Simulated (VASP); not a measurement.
# Ag (Im-3m) in VASP: relaxation of cell and atoms with LDA

Aim: the relaxation of cell and atoms of Ag with LDA.

Everything below comes from runs of VASP 6.6.1. Logs are shortened: lines on timing, memory, paths and dates and some standing lists are left out, and cuts for length are marked.

## Step 1: The cell of the first run

It takes space group Im-3m (No. 229, cubic). Conventional cell: a = 3.246 Å, b = 3.246 Å, c = 3.246 Å, α = 90.00°, β = 90.00°, γ = 90.00°. Ag (site symmetry m-3m) has 14 Ag at 2.81 to 3.25 Å within 3.7 Å.

This isn't the form of Ag at room conditions, which is fcc.

## Step 2: Relaxation of cell and atoms, LDA

INCAR

```
SYSTEM = Ag
  PREC = Accurate
  ENCUT = 500
  EDIFF = 1E-7
  ISMEAR = 0
  SIGMA = 0.1
  LREAL = .FALSE.
  LASPH = .TRUE.
  NELM = 120
  ALGO = Normal
  ISIF = 3
  LWAVE = .FALSE.
  LCHARG = .FALSE.
  IBRION = 2
  NSW = 100
  EDIFFG = -0.002
  GGA_COMPAT = .FALSE.
  NELMIN = 4
```

KPOINTS

```
regular mesh
0
G
  18 18 18
  0 0 0
```

POSCAR

```
Ag
1.0
   -1.6229757833      1.6229757833      1.6229757833
    1.6229757833     -1.6229757833      1.6229757833
    1.6229757833      1.6229757833     -1.6229757833
Ag
1
Direct
    0.0000000000      0.0000000000      0.0000000000
```

Potentials or basis: VASP PAW LDA potentials, release 64 (Ag).

On the command line:

```console
cat potpaw_LDA.64/Ag/POTCAR > POTCAR
mpirun -np 1 vasp_std > vasp.out
```

OUTCAR:

```text
SYSTEM = Ag
   PREC = Accurate
   ENCUT = 500
   EDIFF = 1E-7
   ISMEAR = 0
   LREAL = .FALSE.
   LASPH = .TRUE.
   NELM = 120
   ISIF = 3
   IBRION = 2
   NSW = 100
   EDIFFG = -0.002
   NELMIN = 4

 ion  position               nearest neighbor table
   1  0.000  0.000  0.000-

  LATTYP: Found a body centered cubic cell.
 ALAT       =     3.2459515666

  Lattice vectors:

 A1 = (  -1.6229757833,   1.6229757833,   1.6229757833)
 A2 = (   1.6229757833,  -1.6229757833,   1.6229757833)
 A3 = (   1.6229757833,   1.6229757833,  -1.6229757833)

Analysis of symmetry for initial positions (statically):
=====================================================================
 Subroutine PRICEL returns:
 Original cell was already a primitive cell.

 Routine SETGRP: Setting up the symmetry group for a
 body centered cubic supercell.

 Subroutine GETGRP returns: Found 48 space group operations
 (whereof 48 operations were pure point group operations)
 out of a pool of 48 trial point group operations.

The static configuration has the point symmetry O_h .

Analysis of symmetry for dynamics (positions and initial velocities):
=====================================================================
 Subroutine PRICEL returns:
 Original cell was already a primitive cell.

 Routine SETGRP: Setting up the symmetry group for a
 body centered cubic supercell.

 Subroutine GETGRP returns: Found 48 space group operations
 (whereof 48 operations were pure point group operations)
 out of a pool of 48 trial point group operations.

The dynamic configuration has the point symmetry O_h .

 Subroutine INISYM returns: Found 48 space group operations
 (whereof 48 operations are pure point group operations),
 and found     1 'primitive' translations

----------------------------------------------------------------------------------------

                                     Primitive cell

  volume of cell :      17.1000

  direct lattice vectors                    reciprocal lattice vectors
    -1.622975783  1.622975783  1.622975783     0.000000000  0.308076069  0.308076069
     1.622975783 -1.622975783  1.622975783     0.308076069  0.000000000  0.308076069
     1.622975783  1.622975783 -1.622975783     0.308076069  0.308076069  0.000000000

  length of vectors
     2.811076516  2.811076516  2.811076516     0.435685356  0.435685356  0.435685356

  position of ions in fractional coordinates (direct lattice)
     0.000000000  0.000000000  0.000000000

  ion indices of the primitive-cell ions
   primitive index   ion index
                 1           1

----------------------------------------------------------------------------------------

 KPOINTS: regular mesh

Automatic generation of k-mesh.
 Grid dimensions read from file:
 generate k-points for:   18   18   18

 Generating k-lattice:

  Cartesian coordinates                     Fractional coordinates (reciprocal lattice)
     0.000000000  0.017115337  0.017115337     0.055555556  0.000000000  0.000000000
     0.017115337  0.000000000  0.017115337     0.000000000  0.055555556  0.000000000
     0.017115337  0.017115337  0.000000000     0.000000000  0.000000000  0.055555556

  Length of vectors
     0.024204742  0.024204742  0.024204742

  Shift w.r.t. Gamma in fractional coordinates (k-lattice)
     0.000000000  0.000000000  0.000000000

 Subroutine IBZKPT returns following result:
 ===========================================

 Found    195 irreducible k-points:

 Following reciprocal coordinates:
            Coordinates               Weight
  0.000000  0.000000  0.000000      1.000000
  0.055556  0.000000  0.000000     12.000000
  0.111111  0.000000  0.000000     12.000000
  0.166667  0.000000  0.000000     12.000000
  0.222222  0.000000  0.000000     12.000000
  0.277778  0.000000  0.000000     12.000000
[... 16 lines left out ...]
  0.333333  0.111111  0.000000     48.000000
  0.388889  0.111111  0.000000     48.000000
 [... further k-points ...]
   k-points           NKPTS =    195   k-points in BZ     NKDIM =    195   number of bands    NBANDS=      9
   number of dos      NEDOS =    301   number of ions     NIONS =      1
   total plane-waves  NPLWV =  13824
   dimension x,y,z NGX =    24 NGY =   24 NGZ =   24
   dimension x,y,z NGXF=    48 NGYF=   48 NGZF=   48
   ions per type =               1
   NGX,Y,Z   is equivalent  to a cutoff of  14.19, 14.19, 14.19 a.u.
   NGXF,Y,Z  is equivalent  to a cutoff of  28.39, 28.39, 28.39 a.u.
 SYSTEM =  Ag
   PREC   = accura    normal or accurate (medium, high low for compatibility)
   ISTART =      0    job   : 0-new  1-cont  2-samecut
   ICHARG =      2    charge: 1-file 2-atom 10-const
   ISPIN  =      1    spin polarized calculation?
   LNONCOLLINEAR =      F non collinear calculations
   LSORBIT =      F    spin-orbit coupling
   LASPH  =      T    aspherical Exc in radial PAW
   ENCUT  =  500.0 eV  36.75 Ry    6.06 a.u.   5.13  5.13  5.13*2*pi/ulx,y,z
   NELM   =    120;   NELMIN=  4; NELMDL= -5     # of ELM steps
   EDIFF  = 0.1E-06   stopping-criterion for ELM
   LREAL  =      F    real-space projection
   EDIFFG = -.2E-02   stopping-criterion for IOM
   NSW    =    100    number of steps for IOM
   IBRION =      2    ionic relax: 0-MD 1-quasi-New 2-CG
   NFREE  =      1    steps in history (QN), initial steepest desc. (CG)
   ISIF   =      3    stress and relaxation
   ISYM   =      2    0-nonsym 1-usesym 2-fastsym
   POTIM  = 0.5000    time-step for ionic-motion
   TEBEG  =    0.0;   TEEND  =   0.0 temperature during run
   PSTRESS=    0.0 pullay stress
   NELECT =      11.0000    total number of electrons
   NUPDOWN=      -1.0000    fix difference up-down
   EMIN   =  10.00;   EMAX   =-10.00  energy-range for DOS
   EFERMI =   0.00;   METHOD = LEGACY
   ISMEAR =     0;   SIGMA  =   0.10  broadening in eV -4-tet -1-fermi 0-gaus
   EFERMI_NEDOS =   21; number of points for ismear=-14 and -15
   IALGO  =     38    algorithm
   IMIX   =      4    mixing-type and parameters
     AMIX     =   0.40;   BMIX     =  1.00
     AMIX_MAG =   1.60;   BMIX_MAG =  1.00
  volume/ion in A,a.u.               =      17.10       115.40
  Fermi-wavevector in a.u.,A,eV,Ry     =   1.413211  2.670582 27.173086  1.997165
  Thomas-Fermi vector in A             =   2.534880
   LORBIT       =      0    0 simple, 1 ext, 2 COOP (PROOUT), +10 PAW based schemes
   GGA     = CA    functional components
   LHFCALC =     F    Hartree Fock is set to
   AEXX    =    0.0000 exact exchange contribution
   IVDW    =     0    specifies the selected vdW correction
   LEPSILON=     F    determine dielectric tensor
   LRPA    =     F    only Hartree local field effects (RPA)
 conjugate gradient relaxation of ions
 non-spin polarized calculation
 Gauss-broadening in eV      SIGMA  =   0.10
  energy-cutoff  :      500.00
  volume of cell :       17.10
 maximum number of plane-waves:       466
 NGX is ok and might be reduce to    24

--------------------------------------- Ionic step        1  -------------------------------------------

 number of electron      11.0000000 magnetization

 Free energy of the ion-electron system (eV)
  ---------------------------------------------------
  ext. energy  EPLUGINS =         0.00000000
  ---------------------------------------------------
  free energy    TOTEN  =        -3.71696268 eV

  energy without entropy =       -3.71396597  energy(sigma->0) =       -3.71546433

------------------------ aborting loop because EDIFF is reached ----------------------------------------

  FORCE on cell =-STRESS in cart. coord.  units (eV):
  Direction    XX          YY          ZZ          XY          YZ          ZX
  --------------------------------------------------------------------------------------
  -------------------------------------------------------------------------------------
  Total       -0.6972650     -0.6972650     -0.6972650      0.0000000      0.0000000     -0.0000000
  in kB      -65.3299561    -65.3299561    -65.3299561      0.0000000      0.0000000     -0.0000000
  external PRESSURE =     -65.3299561 kB  Pullay stress =       0.0000000 kB

 VOLUME and BASIS-vectors are now :
 -----------------------------------------------------------------------------
  energy-cutoff  :      500.00
  volume of cell :       17.10
      direct lattice vectors                 reciprocal lattice vectors
    -1.622975783  1.622975783  1.622975783     0.000000000  0.308076069  0.308076069
     1.622975783 -1.622975783  1.622975783     0.308076069  0.000000000  0.308076069
     1.622975783  1.622975783 -1.622975783     0.308076069  0.308076069  0.000000000
[... 141 lines left out ...]
 POSITION                                       TOTAL-FORCE (eV/Angst)
 -----------------------------------------------------------------------------------
     -0.00000      0.00000      0.00000        -0.000000      0.000000     -0.000000
 -----------------------------------------------------------------------------------
    total drift:                                0.000000      0.000000      0.000000

  FREE ENERGIE OF THE ION-ELECTRON SYSTEM (eV)
  ---------------------------------------------------
  free  energy   TOTEN  =        -3.7381547588 eV

  energy  without entropy=       -3.7351357904  energy(sigma->0) =       -3.73664527

--------------------------------------- Ionic step        6  -------------------------------------------

 number of electron      11.0000000 magnetization

 Free energy of the ion-electron system (eV)
  ---------------------------------------------------
  ext. energy  EPLUGINS =         0.00000000
  ---------------------------------------------------
  free energy    TOTEN  =        -3.73815688 eV

  energy without entropy =       -3.73513596  energy(sigma->0) =       -3.73664642

 E-fermi :   8.9760     XC(G=0): -12.9140

 val. band max:        8.9433589034   @ k =  -0.3889   0.4444   0.1111
 cond. band min:       9.0098224002   @ k =   0.2778   0.1667   0.0556
 fundamental gap:      0.0664634968
 Fermi energy:         8.9759535869

 k-point     1 :       0.0000    0.0000    0.0000
  band No.  band energies     occupation
      1       0.7149      2.00000
      2       3.8392      2.00000
      3       3.8392      2.00000
      4       3.8392      2.00000
      5       5.3318      2.00000
      6       5.3318      2.00000
      7      27.1089      0.00000
      8      27.1089      0.00000
      9      27.1089      0.00000

 k-point     2 :       0.0556    0.0000    0.0000
  band No.  band energies     occupation
      1       0.8221      2.00000
      2       3.8106      2.00000
      3       3.8431      2.00000
      4       3.9040      2.00000
      5       5.2997      2.00000
      6       5.3339      2.00000
      7      26.9044      0.00000
      8      27.0941      0.00000
      9      27.1998      0.00000
[... 253 lines left out ...]
 k-point    24 :       0.3889    0.1111    0.0000
  band No.  band energies     occupation
      1       2.4027      2.00000
      2       3.0629      2.00000
      3       5.1196      2.00000
      4       5.2589      2.00000
      5       5.9342      2.00000
      6       9.0470      0.31488
      7      14.3388      0.00000
      8      21.3138      0.00000
      9      23.4520      0.00000

 [... further k-points ...]

------------------------ aborting loop because EDIFF is reached ----------------------------------------

  FORCE on cell =-STRESS in cart. coord.  units (eV):
  Direction    XX          YY          ZZ          XY          YZ          ZX
  --------------------------------------------------------------------------------------
  -------------------------------------------------------------------------------------
  Total       -0.0008049     -0.0008049     -0.0008049      0.0000000      0.0000000     -0.0000000
  in kB       -0.0799514     -0.0799514     -0.0799514      0.0000000      0.0000000     -0.0000000
  external PRESSURE =      -0.0799514 kB  Pullay stress =       0.0000000 kB

 VOLUME and BASIS-vectors are now :
 -----------------------------------------------------------------------------
  energy-cutoff  :      500.00
  volume of cell :       16.13
      direct lattice vectors                 reciprocal lattice vectors
    -1.591662769  1.591662769  1.591662769     0.000000000  0.314136895  0.314136895
     1.591662769 -1.591662769  1.591662769     0.314136895  0.000000000  0.314136895
     1.591662769  1.591662769 -1.591662769     0.314136895  0.314136895  0.000000000

 POSITION                                       TOTAL-FORCE (eV/Angst)
 -----------------------------------------------------------------------------------
      3.18333      0.00000      0.00000         0.000000      0.000000     -0.000000
 -----------------------------------------------------------------------------------
    total drift:                                0.000000      0.000000      0.000000

  FREE ENERGIE OF THE ION-ELECTRON SYSTEM (eV)
  ---------------------------------------------------
  free  energy   TOTEN  =        -3.7381568846 eV

  energy  without entropy=       -3.7351359620  energy(sigma->0) =       -3.73664642

 reached required accuracy - stopping structural energy minimisation
```

It took 1.8 min on 1 thread of Intel Xeon 8481C, shared host; peak memory 0.16 GiB.

Results:

| Item | Value |
| --- | --- |
| Free energy | -3.7382 eV |
| Relaxed volume | 16.13 Å³/atom |
| Relaxed cell | a = 2.757 Å, b = 2.757 Å, c = 2.757 Å, α = 109.47°, β = 109.47°, γ = 109.47° |
| Space group after relaxing (to 0.1 Å) | Im-3m (No. 229) |
| Energy gained by relaxing | 21.2 meV/atom |
| Ionic steps | 6 |
| Pressure after relaxing | 0.0 GPa |
| Band gap on the k mesh | zero (an odd number of electrons rules out a gap without spin polarisation) |

Step by step:
```tsv
step	energy change (eV)	largest force (eV/Å)	pressure (GPa)	volume (Å³)
1	0.0000	0.0000	-6.53	17.10
2	-0.0074	0.0000	6.65	15.43
3	-0.0212	0.0000	-0.04	16.13
4	-0.0212	0.0000	0.11	16.11
5	-0.0212	0.0000	-0.06	16.14
6	-0.0212	0.0000	-0.01	16.13
```

Final structure:
```
Ag
1.0
    -1.59166    1.59166    1.59166
     1.59166   -1.59166    1.59166
     1.59166    1.59166   -1.59166
Ag
1
Direct
  0.00000 0.00000 0.00000
```

The gap in the log of VASP goes by the Fermi energy; the results here count the filled bands.